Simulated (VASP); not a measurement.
# GaN (Cm) in VASP: notebook

Runs on GaN. Level: LDA. Tasks: single point.

All numbers are computed with VASP 6.6.1; they aren't measurements. Logs are shortened: lines on timing, memory, paths and dates and some standing lists are left out, and cuts for length are marked.

**1. The cell of the first run**

Symmetry: Cm, No. 8, monoclinic system. Conventional cell: a = 5.508 Å, b = 3.180 Å, c = 10.423 Å, α = 90.00°, β = 97.59°, γ = 90.00°. Within 2.6 Å of Ga (site symmetry m) lie 4 N at 1.95 to 2.38 Å. Ga (site symmetry m) has 4 N at 1.94 to 1.95 Å within 2.6 Å. Within 2.6 Å of Ga (site symmetry m) lie 4 N at 1.94 to 1.95 Å. Within 2.6 Å of Ga (site symmetry m) lie 4 N at 1.94 to 1.95 Å. N (site symmetry m) has 4 Ga at 1.95 to 2.38 Å and 1 N at 2.62 Å within 2.7 Å. N (site symmetry m) has 4 Ga at 1.94 to 1.95 Å within 2.6 Å. N (site symmetry m) has 4 Ga at 1.94 to 1.95 Å within 2.6 Å. Within 2.7 Å of N (site symmetry m) lie 4 Ga at 1.94 to 1.95 Å and 1 N at 2.62 Å.

**2. Single point, LDA**

INCAR

```
PREC = Accurate
ENCUT = 520
EDIFF = 1E-6
ISMEAR = 0
SIGMA = 0.05
LREAL = F
LASPH = T
NELM = 100
ALGO = Normal
ISIF = 2
LWAVE = F
LCHARG = F
GGA = CA
NBANDS = 46
```

KPOINTS

```
Automatic mesh
0
Gamma
  10 10 3
```

POSCAR

```
GaN
1.0
   -3.1799996605      0.0000000000      0.0000000000
   -1.5899998302     -2.7539604900      0.0000000000
   -1.1924998727     -0.6884901225     10.3320000000
Ga N
4 4
Direct
    0.1067708333      0.1067708333      0.9062500000
    0.2317708333      0.2317708333      0.4062500000
    0.6276041667      0.6276041667      0.1562500000
    0.5026041667      0.5026041667      0.6562500000
    0.3098958333      0.3098958333      0.0937500000
    0.1848958333      0.1848958333      0.5937500000
    0.5807291667      0.5807291667      0.3437500000
    0.4557291667      0.4557291667      0.8437500000
```

Potentials or basis: VASP PAW LDA potentials, release 64 (Ga_d, N).

Command:

```bash
$ cat potpaw_LDA.64/Ga_d/POTCAR potpaw_LDA.64/N/POTCAR > POTCAR
$ mpirun -np 1 vasp_std > vasp.out
```

OUTCAR:

```text
PREC = Accurate
   ENCUT = 520
   EDIFF = 1E-6
   ISMEAR = 0
   LREAL = F
   LASPH = T
   NELM = 100
   ISIF = 2
   GGA = CA

 ion  position               nearest neighbor table
   1  0.107  0.107  0.906-   8 1.95   8 1.95   8 1.95
   2  0.232  0.232  0.406-   6 1.94   7 1.95   7 1.95   7 1.95
   3  0.628  0.628  0.156-   7 1.94   5 1.95   5 1.95   5 1.95
   4  0.503  0.503  0.656-   8 1.94   6 1.95   6 1.95   6 1.95
   5  0.310  0.310  0.094-   3 1.95   3 1.95   3 1.95
   6  0.185  0.185  0.594-   2 1.94   4 1.95   4 1.95   4 1.95
   7  0.581  0.581  0.344-   3 1.94   2 1.95   2 1.95   2 1.95
   8  0.456  0.456  0.844-   4 1.94   1 1.95   1 1.95   1 1.95

  LATTYP: Found a base centered monoclinic cell.
 ALAT       =     5.5079209800
 B/A-ratio  =     0.5773502692
 C/A-ratio  =     1.8924297494
 COS(beta)  =    -0.1321053001

  Lattice vectors:

 A1 = (   3.1799996605,   0.0000000000,   0.0000000000)
 A2 = (   1.5899998302,   2.7539604900,   0.0000000000)
 A3 = (  -1.1924998727,  -0.6884901225,  10.3320000000)

Analysis of symmetry for initial positions (statically):
=====================================================================
 Subroutine PRICEL returns:
 Original cell was already a primitive cell.

 Routine SETGRP: Setting up the symmetry group for a
 base centered monoclinic supercell.

 Subroutine GETGRP returns: Found  2 space group operations
 (whereof  2 operations were pure point group operations)
 out of a pool of  4 trial point group operations.

The static configuration has the point symmetry C_1h.

Analysis of symmetry for dynamics (positions and initial velocities):
=====================================================================
 Subroutine PRICEL returns:
 Original cell was already a primitive cell.

 Routine SETGRP: Setting up the symmetry group for a
 base centered monoclinic supercell.

 Subroutine GETGRP returns: Found  2 space group operations
 (whereof  2 operations were pure point group operations)
 out of a pool of  4 trial point group operations.

The dynamic configuration has the point symmetry C_1h.

 Subroutine INISYM returns: Found  2 space group operations
 (whereof  2 operations are pure point group operations),
 and found     1 'primitive' translations

----------------------------------------------------------------------------------------

                                     Primitive cell

  volume of cell :      90.4835

  direct lattice vectors                    reciprocal lattice vectors
    -3.179999661  0.000000000  0.000000000    -0.314465442  0.181556708 -0.024196671
    -1.589999830 -2.753960490  0.000000000     0.000000000 -0.363113416 -0.024196671
    -1.192499873 -0.688490122 10.332000000     0.000000000  0.000000000  0.096786682

  length of vectors
     3.179999661  3.179999660 10.423353520     0.363918715  0.363918715  0.096786682

  position of ions in fractional coordinates (direct lattice)
     0.106770833  0.106770833  0.906250000
     0.231770833  0.231770833  0.406250000
     0.627604167  0.627604167  0.156250000
     0.502604167  0.502604167  0.656250000
     0.309895833  0.309895833  0.093750000
     0.184895833  0.184895833  0.593750000
     0.580729167  0.580729167  0.343750000
     0.455729167  0.455729167  0.843750000

  ion indices of the primitive-cell ions
   primitive index   ion index
                 1           1
                 2           2
                 3           3
                 4           4
                 5           5
                 6           6
                 7           7
                 8           8

----------------------------------------------------------------------------------------

 KPOINTS: Automatic mesh

Automatic generation of k-mesh.
 Grid dimensions read from file:
 generate k-points for:   10   10    3

 Generating k-lattice:

  Cartesian coordinates                     Fractional coordinates (reciprocal lattice)
    -0.031446544  0.018155671 -0.002419667     0.100000000 -0.000000000 -0.000000000
     0.000000000 -0.036311342 -0.002419667     0.000000000  0.100000000  0.000000000
     0.000000000  0.000000000  0.032262227     0.000000000  0.000000000  0.333333333

  Length of vectors
     0.036391872  0.036391872  0.032262227

  Shift w.r.t. Gamma in fractional coordinates (k-lattice)
     0.000000000  0.000000000  0.000000000

 Subroutine IBZKPT returns following result:
 ===========================================

 Found     86 irreducible k-points:

 Following reciprocal coordinates:
            Coordinates               Weight
  0.000000  0.000000  0.000000      1.000000
  0.100000 -0.000000  0.000000      4.000000
  0.200000 -0.000000  0.000000      4.000000
  0.300000 -0.000000  0.000000      4.000000
  0.400000 -0.000000  0.000000      4.000000
  0.500000 -0.000000  0.000000      2.000000
[... 16 lines left out ...]
  0.300000  0.300000  0.000000      2.000000
  0.400000  0.300000  0.000000      4.000000
 [... further k-points ...]
   k-points           NKPTS =     86   k-points in BZ     NKDIM =     86   number of bands    NBANDS=     46
   number of dos      NEDOS =    301   number of ions     NIONS =      8
   total plane-waves  NPLWV =  46080
   dimension x,y,z NGX =    24 NGY =   24 NGZ =   80
   dimension x,y,z NGXF=    48 NGYF=   48 NGZF=  160
   ions per type =               4   4
   NGX,Y,Z   is equivalent  to a cutoff of  12.55, 12.55, 12.76 a.u.
   NGXF,Y,Z  is equivalent  to a cutoff of  25.09, 25.09, 25.52 a.u.
 SYSTEM =  unknown system
   PREC   = accura    normal or accurate (medium, high low for compatibility)
   ISTART =      0    job   : 0-new  1-cont  2-samecut
   ICHARG =      2    charge: 1-file 2-atom 10-const
   ISPIN  =      1    spin polarized calculation?
   LNONCOLLINEAR =      F non collinear calculations
   LSORBIT =      F    spin-orbit coupling
   LASPH  =      T    aspherical Exc in radial PAW
   ENCUT  =  520.0 eV  38.22 Ry    6.18 a.u.   5.91  5.91 19.38*2*pi/ulx,y,z
   NELM   =    100;   NELMIN=  2; NELMDL= -5     # of ELM steps
   EDIFF  = 0.1E-05   stopping-criterion for ELM
   LREAL  =      F    real-space projection
   EDIFFG = 0.1E-04   stopping-criterion for IOM
   NSW    =      0    number of steps for IOM
   IBRION =     -1    ionic relax: 0-MD 1-quasi-New 2-CG
   NFREE  =      0    steps in history (QN), initial steepest desc. (CG)
   ISIF   =      2    stress and relaxation
   ISYM   =      2    0-nonsym 1-usesym 2-fastsym
   POTIM  = 0.5000    time-step for ionic-motion
   TEBEG  =    0.0;   TEEND  =   0.0 temperature during run
   PSTRESS=    0.0 pullay stress
   NELECT =      72.0000    total number of electrons
   NUPDOWN=      -1.0000    fix difference up-down
   EMIN   =  10.00;   EMAX   =-10.00  energy-range for DOS
   EFERMI =   0.00;   METHOD = LEGACY
   ISMEAR =     0;   SIGMA  =   0.05  broadening in eV -4-tet -1-fermi 0-gaus
   EFERMI_NEDOS =   21; number of points for ismear=-14 and -15
   IALGO  =     38    algorithm
   IMIX   =      4    mixing-type and parameters
     AMIX     =   0.40;   BMIX     =  1.00
     AMIX_MAG =   1.60;   BMIX_MAG =  1.00
  volume/ion in A,a.u.               =      11.31        76.33
  Fermi-wavevector in a.u.,A,eV,Ry     =   1.517036  2.866783 31.312431  2.301399
  Thomas-Fermi vector in A             =   2.626346
   LORBIT       =      0    0 simple, 1 ext, 2 COOP (PROOUT), +10 PAW based schemes
   GGA     = CA    functional components
   LHFCALC =     F    Hartree Fock is set to
   AEXX    =    0.0000 exact exchange contribution
   IVDW    =     0    specifies the selected vdW correction
   LEPSILON=     F    determine dielectric tensor
   LRPA    =     F    only Hartree local field effects (RPA)
 non-spin polarized calculation
 Gauss-broadening in eV      SIGMA  =   0.05
  energy-cutoff  :      520.00
  volume of cell :       90.48
 maximum number of plane-waves:      2455
   NGX = 11   NGY = 11   NGZ = 39

 number of electron      72.0000000 magnetization

 Free energy of the ion-electron system (eV)
  ---------------------------------------------------
  ext. energy  EPLUGINS =         0.00000000
  ---------------------------------------------------
  free energy    TOTEN  =       -54.26876846 eV

  energy without entropy =      -54.26876846  energy(sigma->0) =      -54.26876846

 E-fermi :   5.8655     XC(G=0): -12.2107

 val. band max:        5.6260290370   @ k =   0.0000   0.0000   0.0000
 cond. band min:       6.6193048336   @ k =   0.0000   0.0000   0.0000
 fundamental gap:      0.9932757966
 Fermi energy:         5.8654712105

 k-point     1 :       0.0000    0.0000    0.0000
  band No.  band energies     occupation
      1     -10.8322      2.00000
      2     -10.2524      2.00000
      3      -9.9512      2.00000
      4      -9.5363      2.00000
      5      -8.9818      2.00000
      6      -8.9579      2.00000
[... 38 lines left out ...]
     45      14.7036      0.00000
     46      15.1538      0.00000

 k-point     2 :       0.1000   -0.0000    0.0000
  band No.  band energies     occupation
      1     -10.7435      2.00000
      2     -10.1924      2.00000
      3      -9.8934      2.00000
      4      -9.5013      2.00000
      5      -8.9758      2.00000
      6      -8.9514      2.00000
[... 38 lines left out ...]
     45      14.6408      0.00000
     46      14.9195      0.00000

 k-point     3 :       0.2000   -0.0000    0.0000
  band No.  band energies     occupation
      1     -10.5308      2.00000
      2     -10.0454      2.00000
      3      -9.7629      2.00000
      4      -9.4193      2.00000
      5      -8.9609      2.00000
      6      -8.9243      2.00000
[... 1018 lines left out ...]
     45      14.5496      0.00000
     46      15.2898      0.00000

 k-point    24 :       0.4000    0.3000    0.0000
  band No.  band energies     occupation
      1     -10.2609      2.00000
      2      -9.8142      2.00000
      3      -9.5866      2.00000
      4      -9.3247      2.00000
      5      -8.9091      2.00000
      6      -8.8674      2.00000
[... 38 lines left out ...]
     45      14.2583      0.00000
     46      14.8829      0.00000

 [... further k-points ...]

------------------------ aborting loop because EDIFF is reached ----------------------------------------

  FORCE on cell =-STRESS in cart. coord.  units (eV):
  Direction    XX          YY          ZZ          XY          YZ          ZX
  --------------------------------------------------------------------------------------
  -------------------------------------------------------------------------------------
  Total       -4.7076886     -3.9142887      1.5569803     -0.6871045      1.7286205      2.9940585
  in kB      -83.3583549    -69.3097377     27.5692233    -12.1664594     30.6084315     53.0153565
  external PRESSURE =     -41.6996231 kB  Pullay stress =       0.0000000 kB

 VOLUME and BASIS-vectors are now :
 -----------------------------------------------------------------------------
  energy-cutoff  :      520.00
  volume of cell :       90.48
      direct lattice vectors                 reciprocal lattice vectors
    -3.179999661  0.000000000  0.000000000    -0.314465442  0.181556708 -0.024196671
    -1.589999830 -2.753960490  0.000000000     0.000000000 -0.363113416 -0.024196671
    -1.192499873 -0.688490122 10.332000000     0.000000000  0.000000000  0.096786682

 POSITION                                       TOTAL-FORCE (eV/Angst)
 -----------------------------------------------------------------------------------
     -1.59000     -0.91799      9.36338        -0.620104     -0.358017      0.266787
     -1.59000     -0.91799      4.19738         0.008037      0.004640     -0.403790
     -3.18000     -1.83597      1.61438        -0.168942     -0.097539      0.169791
     -3.18000     -1.83597      6.78038        -0.085374     -0.049291     -0.520481
     -1.59000     -0.91799      0.96863         1.244736      0.718649      0.143948
     -1.59000     -0.91799      6.13463        -0.018005     -0.010395      0.328917
     -3.18000     -1.83597      3.55163         0.074520      0.043024      0.456755
     -3.18000     -1.83597      8.71762        -0.434868     -0.251071     -0.441928
 -----------------------------------------------------------------------------------
    total drift:                                0.000379      0.000219     -0.000420

  FREE ENERGIE OF THE ION-ELECTRON SYSTEM (eV)
  ---------------------------------------------------
  free  energy   TOTEN  =       -54.2687684563 eV

  energy  without entropy=      -54.2687684563  energy(sigma->0) =      -54.26876846
```

Wall time 10 min (1 thread of Intel Xeon 8259CL, shared host); peak memory 0.36 GiB.

Results:

| Quantity | Value |
| --- | --- |
| Free energy | -54.2688 eV |
| Pressure | -4.2 GPa |
| Largest force | 1.444 eV/Å |
| Band gap on the k mesh | 0.99 eV |

Forces on the atoms (eV/Å):
```
Ga  -0.620 -0.358  0.267
Ga   0.008  0.005 -0.404
Ga  -0.169 -0.098  0.170
Ga  -0.085 -0.049 -0.520
N    1.245  0.719  0.144
N   -0.018 -0.010  0.329
N    0.075  0.043  0.457
N   -0.435 -0.251 -0.442
```

Stress tensor (GPa, compression positive):
```
-8.34 -1.22  5.30
-1.22 -6.93  3.06
 5.30  3.06  2.76
```

Caveat: the cell stands under tension; forces of over 1 eV/Å act on the atoms, so gaps and moduli don't describe the material at rest.

[end of part 1 of 2]
